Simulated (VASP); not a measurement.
Write the native input for VASP 6.6.1 that does the following.

```
Task                   : single point
Functional             : PBEsol
Potentials or basis    : VASP PAW PBE potentials, release 64 (Ge_d, Li_sv)
Cutoff                 : 520 eV
k mesh                 : 2 × 2 × 2
Occupations            : fermi-dirac, width 0.15 eV
Spin                   : no spin polarisation
Dipole correction      : no
Further INCAR settings : LREAL = Auto; ALGO = Normal; EDIFF = 1e-07; NBANDS = 128
```

The structure of LiGe16 (a cell with a defect) lies in POSCAR:

```
LiGe16
1.0
    0.0000000000      5.6600000000      5.6600000000
    5.6600000000      0.0000000000      5.6600000000
    5.6600000000      5.6600000000      0.0000000000
Ge Li
16 1
Direct
   -0.0435954064      0.1297438163      0.0027296820
    0.2046819788      0.2384452297      0.0101590106
    0.2158922261      0.0106625442      0.3919876325
    0.1449823322      0.1432155477      0.6532155477
   -0.0676148410      0.6483922261     -0.0544346290
    0.0790636042      0.7150000000      0.1353003534
   -0.0687985866      0.4929858657      0.5085335689
    0.1107243816      0.6718021201      0.5495406360
    0.5565017668     -0.0875795053     -0.0058657244
    0.6083127208      0.0793904594      0.2002561837
    0.5664310954      0.0219434629      0.5554770318
    0.8322526502     -0.0303268551      0.6618816254
    0.3939310954      0.4413515901      0.0169346290
    0.5821201413      0.5395583039      0.1383215548
    0.4790194346      0.3617756184      0.5609628975
    0.5714134276      0.5718021201      0.6289045936
   -0.0999293286      0.3380742049      0.3228798587
```

The input as run:

INCAR

```
SYSTEM = LiGe16
ALGO = Normal ; EDIFF = 1E-7
ENCUT = 520 ; GGA = PS
ISIF = 2 ; ISMEAR = -1
LASPH = .True. ; LCHARG = .False.
LREAL = Auto ; LWAVE = .False.
NBANDS = 128 ; NELM = 60
PREC = Accurate ; SIGMA = 0.15
```

KPOINTS

```
k-points
0
Gamma
  2 2 2
  0 0 0
```

Potentials or basis: VASP PAW PBE potentials, release 64 (Ge_d, Li_sv).

The run is started by

```console
$ cat potpaw_PBE.64/Ge_d/POTCAR potpaw_PBE.64/Li_sv/POTCAR > POTCAR
$ mpirun -np 1 vasp_std > vasp.out
```

Results of the run:

```yaml
Largest_force: 1.635 eV/Å
Band_gap_on_the_k_mesh: zero (an odd number of electrons rules out a gap without spin polarisation)
```

Caveat: the k points lie up to 0.48 Å⁻¹ apart, too coarse for converged energies and pressures of a metal; the atoms stand as in a frame of molecular dynamics; the PAW data sets were made with another functional, which shifts forces and pressure a little; an odd number of electrons without spin polarisation forces a metal; a magnetic or distorted state may lie lower.

Run time: 38 min on 1 thread of Intel Xeon 8259CL (shared host), peak memory 0.62 GiB.
